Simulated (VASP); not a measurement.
# H3CCl in VASP: relaxation of the atoms with PBE+D3(BJ)

Aim: the relaxation of the atoms of H3CCl with PBE+D3(BJ).

Everything below comes from runs of VASP 6.6.1. Logs are shortened: lines on timing, memory, paths and dates and some standing lists are left out, and cuts for length are marked.

## (1) The cell of the first run

The cell holds a disordered packing, 40 atoms: a = 9.029 Å, b = 9.029 Å, c = 9.029 Å, α = 90.00°, β = 90.00°, γ = 90.00°.

## (2) Relaxation of the atoms, PBE+D3(BJ)

Contents of INCAR:

```
PREC     = Accurate       # precision mode
ENCUT    = 520            # plane-wave cutoff, eV
EDIFF    = 1E-6           # SCF threshold, eV
ISMEAR   = -1             # smearing method
SIGMA    = 0.05           # smearing width, eV
LREAL    = Auto         
LASPH    = True           # aspherical terms in the spheres
NELM     = 60             # most SCF steps
ALGO     = Normal         # electronic algorithm
ISIF     = 2              # what is computed and relaxed
LWAVE    = False          # write WAVECAR
LCHARG   = False          # write CHGCAR
GGA      = PE             # functional
IVDW     = 12             # dispersion correction
IBRION   = 2              # ionic algorithm
NSW      = 35             # ionic steps
EDIFFG   = -0.3           # ionic threshold
```

Contents of KPOINTS:

```
regular mesh
0
Gamma
  1 1 1
```

Contents of POSCAR:

```
H3CCl
1.0
    9.0287150000      0.0000000000      0.0000000000
    0.0000000000      9.0287150000      0.0000000000
    0.0000000000      0.0000000000      9.0287150000
C Cl H
8 8 24
Direct
    0.4738374000      0.0274240000      0.6309410000
    0.9104959000      0.9980877000      0.7578473000
    0.0862450000      0.5126533000      0.0863416000
    0.8198925000      0.2083831000      0.2143868000
    0.1550885000      0.4441815000      0.5137291000
    0.2490155000      0.1426809000      0.3154687000
    0.7498448000      0.8082003000      0.3317147000
    0.6203268000      0.4578759000      0.9081133000
    0.4844066000      0.1053148000      0.8114206000
    0.8905674000      0.8217650000      0.8430807000
    0.2551843000      0.5525837000      0.1791674000
    0.7497483000      0.3278746000      0.3542194000
    0.1578261000      0.4935653000      0.7042686000
    0.4295401000      0.2038615000      0.2662818000
    0.7792803000      0.7623699000      0.5208831000
    0.5517422000      0.6370499000      0.8640180000
    0.4260390000      0.1088008000      0.5559883000
    0.5848849000     -0.0019960000      0.5945033000
    0.4042928000     -0.0709285000      0.6348288000
    1.0088426000      0.9969394000      0.6881953000
    0.8127982000      1.0204047000      0.6909004000
    0.9217174000      1.0819455000      0.8436769000
    0.1005652000      0.4128455000      0.0203254000
   -0.0003912000      0.4957526000      0.1683983000
    0.0579324000      0.6055773000      0.0150092000
    0.9260579000      0.1641572000      0.2504113000
    0.7415567000      0.1184822000      0.1968907000
    0.8338442000      0.2713348000      0.1125673000
    0.0479989000      0.4739841000      0.4671628000
    0.2429165000      0.5037790000      0.4566400000
    0.1727193000      0.3253661000      0.5038895000
    0.1724337000      0.2352544000      0.3059730000
    0.2160655000      0.0540602000      0.2407329000
    0.2510177000      0.1022859000      0.4289985000
    0.7140827000      0.9230604000      0.3244336000
    0.8530793000      0.7932386000      0.2713527000
    0.6648393000      0.7356009000      0.2866796000
    0.7397752000      0.4567223000      0.8921275000
    0.5938533000      0.4330853000      1.0230453000
    0.5682043000      0.3770952000      0.8354325000
```

Potentials or basis: VASP PAW PBE potentials, release 64 (C, Cl, H).

Started as:

```console
> cat potpaw_PBE.64/C/POTCAR potpaw_PBE.64/Cl/POTCAR potpaw_PBE.64/H/POTCAR > POTCAR
> mpirun -np 1 vasp_gam > vasp.out
```

OUTCAR:

```text
PREC = Accurate
   ENCUT = 520
   EDIFF = 1E-6
   ISMEAR = -1
   LREAL = Auto
   LASPH = True
   NELM = 60
   ISIF = 2
   GGA = PE
   IVDW = 12
   IBRION = 2
   NSW = 35
   EDIFFG = -0.3
 IVDW          = 12

 ion  position               nearest neighbor table
   1  0.474  0.027  0.631-  17 1.09  19 1.09  18 1.09   9 1.78
   2  0.910  0.998  0.758-  22 1.09  21 1.09  20 1.09  10 1.78
   3  0.086  0.513  0.086-  24 1.09  25 1.09  23 1.09  11 1.78
   4  0.820  0.208  0.214-  28 1.09  27 1.09  26 1.09  12 1.78
   5  0.155  0.444  0.514-  31 1.09  30 1.09  29 1.09  13 1.78
   6  0.249  0.143  0.315-  33 1.09  34 1.09  32 1.09  14 1.78
   7  0.750  0.808  0.332-  37 1.09  35 1.09  36 1.09  15 1.78
   8  0.620  0.458  0.908-  40 1.09  39 1.09  38 1.09  16 1.78
   9  0.484  0.105  0.811-   1 1.78
  10  0.891  0.822  0.843-   2 1.78
  11  0.255  0.553  0.179-   3 1.78
  12  0.750  0.328  0.354-   4 1.78
  13  0.158  0.494  0.704-   5 1.78
  14  0.430  0.204  0.266-   6 1.78
[... 24 lines left out ...]
  39  0.594  0.433  0.023-   8 1.09
  40  0.568  0.377  0.835-   8 1.09

  LATTYP: Found a simple cubic cell.
 ALAT       =     9.0287150000

  Lattice vectors:

 A1 = (   9.0287150000,   0.0000000000,   0.0000000000)
 A2 = (   0.0000000000,   9.0287150000,   0.0000000000)
 A3 = (   0.0000000000,   0.0000000000,   9.0287150000)

Analysis of symmetry for initial positions (statically):
=====================================================================
 Subroutine PRICEL returns:
 Original cell was already a primitive cell.

 Routine SETGRP: Setting up the symmetry group for a
 simple cubic supercell.

 Subroutine GETGRP returns: Found  1 space group operations
 (whereof  1 operations were pure point group operations)
 out of a pool of 48 trial point group operations.

The static configuration has the point symmetry C_1 .

Analysis of symmetry for dynamics (positions and initial velocities):
=====================================================================
 Subroutine PRICEL returns:
 Original cell was already a primitive cell.

 Routine SETGRP: Setting up the symmetry group for a
 simple cubic supercell.

 Subroutine GETGRP returns: Found  1 space group operations
 (whereof  1 operations were pure point group operations)
 out of a pool of 48 trial point group operations.

The dynamic configuration has the point symmetry C_1 .

 Subroutine INISYM returns: Found  1 space group operations
 (whereof  1 operations are pure point group operations),
 and found     1 'primitive' translations

[... 128 lines left out ...]
   k-points           NKPTS =      1   k-points in BZ     NKDIM =      1   number of bands    NBANDS=     77
   number of dos      NEDOS =    301   number of ions     NIONS =     40
   total plane-waves  NPLWV = 343000
   dimension x,y,z NGX =    70 NGY =   70 NGZ =   70
   dimension x,y,z NGXF=   140 NGYF=  140 NGZF=  140
   ions per type =               8   8  24
   NGX,Y,Z   is equivalent  to a cutoff of  12.89, 12.89, 12.89 a.u.
   NGXF,Y,Z  is equivalent  to a cutoff of  25.78, 25.78, 25.78 a.u.
 SYSTEM =  unknown system
   PREC   = accura    normal or accurate (medium, high low for compatibility)
   ISTART =      0    job   : 0-new  1-cont  2-samecut
   ICHARG =      2    charge: 1-file 2-atom 10-const
   ISPIN  =      1    spin polarized calculation?
   LNONCOLLINEAR =      F non collinear calculations
   LSORBIT =      F    spin-orbit coupling
   LASPH  =      T    aspherical Exc in radial PAW
   ENCUT  =  520.0 eV  38.22 Ry    6.18 a.u.  16.79 16.79 16.79*2*pi/ulx,y,z
   NELM   =     60;   NELMIN=  2; NELMDL= -5     # of ELM steps
   EDIFF  = 0.1E-05   stopping-criterion for ELM
   LREAL  =      T    real-space projection
   EDIFFG = -.3E+00   stopping-criterion for IOM
   NSW    =     35    number of steps for IOM
   IBRION =      2    ionic relax: 0-MD 1-quasi-New 2-CG
   NFREE  =      1    steps in history (QN), initial steepest desc. (CG)
   ISIF   =      2    stress and relaxation
   ISYM   =      2    0-nonsym 1-usesym 2-fastsym
   POTIM  = 0.5000    time-step for ionic-motion
   TEBEG  =    0.0;   TEEND  =   0.0 temperature during run
   PSTRESS=    0.0 pullay stress
   NELECT =     112.0000    total number of electrons
   NUPDOWN=      -1.0000    fix difference up-down
   EMIN   =  10.00;   EMAX   =-10.00  energy-range for DOS
   EFERMI =   0.00;   METHOD = LEGACY
   ISMEAR =    -1;   SIGMA  =   0.05  broadening in eV -4-tet -1-fermi 0-gaus
   EFERMI_NEDOS =   21; number of points for ismear=-14 and -15
   IALGO  =     38    algorithm
   IMIX   =      4    mixing-type and parameters
     AMIX     =   0.40;   BMIX     =  1.00
     AMIX_MAG =   1.60;   BMIX_MAG =  1.00
  volume/ion in A,a.u.               =      18.40       124.17
  Fermi-wavevector in a.u.,A,eV,Ry     =   0.874020  1.651659 10.393649  0.763912
  Thomas-Fermi vector in A             =   1.993493
   LORBIT       =      0    0 simple, 1 ext, 2 COOP (PROOUT), +10 PAW based schemes
   GGA     = PE    functional components
   LHFCALC =     F    Hartree Fock is set to
   AEXX    =    0.0000 exact exchange contribution
   IVDW    =    12    specifies the selected vdW correction
   LEPSILON=     F    determine dielectric tensor
   LRPA    =     F    only Hartree local field effects (RPA)
 conjugate gradient relaxation of ions
 non-spin polarized calculation
  energy-cutoff  :      520.00
  volume of cell :      736.00
 maximum number of plane-waves:      9919
 NGX is ok and might be reduce to    70

--------------------------------------- Ionic step        1  -------------------------------------------

 number of electron     112.0000001 magnetization

 Free energy of the ion-electron system (eV)
  ---------------------------------------------------
  ext. energy  EPLUGINS =         0.00000000
  ---------------------------------------------------
  free energy    TOTEN  =      -179.16802378 eV

  energy without entropy =     -179.16802378  energy(sigma->0) =     -179.16802378

------------------------ aborting loop because EDIFF is reached ----------------------------------------

 Edisp (eV)   -1.72302

 E8    (eV) :    -0.4509
[... 537 lines left out ...]
--------------------------------------- Ionic step        8  -------------------------------------------

 number of electron     112.0000007 magnetization

 Free energy of the ion-electron system (eV)
  ---------------------------------------------------
  ext. energy  EPLUGINS =         0.00000000
  ---------------------------------------------------
  free energy    TOTEN  =      -179.30794488 eV

  energy without entropy =     -179.30794488  energy(sigma->0) =     -179.30794488

 E-fermi :  -1.8939     XC(G=0):  -5.8438

 val. band max:       -3.1411834279   @ k =   0.0000   0.0000   0.0000
 cond. band min:       1.7556319014   @ k =   0.0000   0.0000   0.0000
 fundamental gap:      4.8968153293
 Fermi energy:        -1.8939406345

 k-point     1 :       0.0000    0.0000    0.0000
  band No.  band energies     occupation
      1     -18.4406      2.00000
      2     -18.3114      2.00000
      3     -18.0821      2.00000
      4     -18.0395      2.00000
      5     -18.0109      2.00000
      6     -17.9016      2.00000
[... 60 lines left out ...]
     67       3.6155      0.00000
     68       3.7484      0.00000
 [bands above 68 left out]

------------------------ aborting loop because EDIFF is reached ----------------------------------------

 Edisp (eV)   -1.71822

 E8    (eV) :    -0.4492
[... 63 lines left out ...]
  FREE ENERGIE OF THE ION-ELECTRON SYSTEM (eV)
  ---------------------------------------------------
  free  energy   TOTEN  =      -181.0261627064 eV

  energy  without entropy=     -181.0261627063  energy(sigma->0) =     -181.02616271

 reached required accuracy - stopping structural energy minimisation
```

Run time: 6.4 min. Hardware: 1 thread of Intel Xeon Platinum 8488C (Sapphire Rapids), shared host; peak memory 0.75 GiB.

Results:

```
Free energy                  : -181.0262 eV
Energy gained by relaxing    : 3.4 meV/atom
Ionic steps                  : 8
Pressure after relaxing      : -0.1 GPa
Largest force after relaxing : 0.300 eV/Å
Band gap on the k mesh       : 4.90 eV
Dispersion energy per atom   : -0.043 eV
```

Forces in eV/Å, atoms in the order of the input:
```
C    0.079  0.002  0.184
C   -0.012 -0.157  0.104
C    0.243  0.083  0.056
C   -0.028  0.142  0.118
C   -0.071  0.027  0.184
C    0.273  0.120  0.035
C    0.042 -0.047  0.169
C   -0.104  0.263 -0.050
Cl   0.010 -0.112  0.001
Cl   0.050  0.088  0.096
Cl  -0.055  0.036 -0.059
Cl   0.110 -0.034 -0.091
Cl  -0.046  0.058 -0.029
Cl  -0.014 -0.125 -0.033
Cl   0.004 -0.076 -0.091
Cl   0.024 -0.074  0.048
H   -0.025 -0.062  0.018
H    0.016 -0.042  0.047
H   -0.031  0.083 -0.116
H    0.004  0.060  0.078
H    0.037  0.033  0.062
H    0.074  0.154 -0.085
H   -0.129 -0.002  0.013
H    0.105  0.018 -0.054
H   -0.184 -0.020 -0.063
H    0.023 -0.101 -0.122
H   -0.029  0.091  0.074
H    0.051 -0.024 -0.046
H    0.065  0.019  0.111
H    0.013  0.072  0.035
H   -0.048 -0.066  0.027
H   -0.135 -0.112 -0.144
H   -0.085 -0.075 -0.106
H   -0.158 -0.088 -0.072
H   -0.011 -0.054 -0.057
H   -0.071  0.017 -0.141
H    0.004 -0.020 -0.135
H   -0.033  0.029  0.045
H    0.060 -0.036  0.032
H   -0.013 -0.068 -0.041
```

Stress tensor (GPa, compression positive):
```
-0.08  0.14  0.12
 0.14 -0.09  0.11
 0.12  0.11  0.02
```

The path:
```tsv
step	energy change (eV)	largest force (eV/Å)	pressure (GPa)
1	0.0000	0.3962	0.58
2	-0.0321	0.6052	-0.07
3	-0.0340	0.4281	0.06
4	-0.0619	0.4444	-0.18
5	-0.0633	0.6207	-0.24
6	-0.0875	0.3280	-0.20
7	-0.1072	0.4430	-0.13
8	-0.1351	0.2998	-0.05
```

Final structure:
```
C Cl H
1.0
     9.02872    0.00000    0.00000
     0.00000    9.02872    0.00000
     0.00000    0.00000    9.02872
C Cl H
8 8 24
Direct
  0.47356 0.02620 0.63077
  0.91240 0.00104 0.75928
  0.08381 0.51270 0.08550
  0.82070 0.20794 0.21318
  0.15386 0.44590 0.51651
  0.24559 0.13870 0.31121
  0.74906 0.80694 0.32767
  0.62078 0.45795 0.90877
  0.48299 0.10155 0.81414
  0.89320 0.82625 0.85058
  0.25773 0.55674 0.17098
  0.75868 0.33213 0.35542
  0.15688 0.49409 0.70858
  0.42789 0.20099 0.26655
  0.78031 0.75773 0.51723
  0.54892 0.63780 0.86563
  0.42957 0.11222 0.55788
  0.58522 0.99616 0.59475
  0.40436 0.92667 0.63583
  0.01041 0.99620 0.68805
  0.81307 0.01951 0.69247
  0.92296 0.08471 0.84594
  0.10165 0.41260 0.01952
  0.99911 0.49666 0.17142
  0.05714 0.60634 0.01382
  0.92668 0.16282 0.25032
  0.73927 0.11955 0.19639
  0.83358 0.27194 0.11124
  0.04595 0.47538 0.46892
  0.24330 0.50376 0.45988
  0.17197 0.32691 0.50974
  0.17320 0.23516 0.30099
  0.21536 0.04865 0.23679
  0.24837 0.10077 0.42641
  0.71253 0.92248 0.32483
  0.85407 0.79294 0.26895
  0.66312 0.73411 0.28368
  0.74096 0.45880 0.89092
  0.59216 0.43367 0.02400
  0.56780 0.37807 0.83528
```

Caveat: the k points lie up to 0.70 Å⁻¹ apart; the relaxation stopped at a loose force limit of 0.3 eV/Å, so its end isn't a converged minimum.
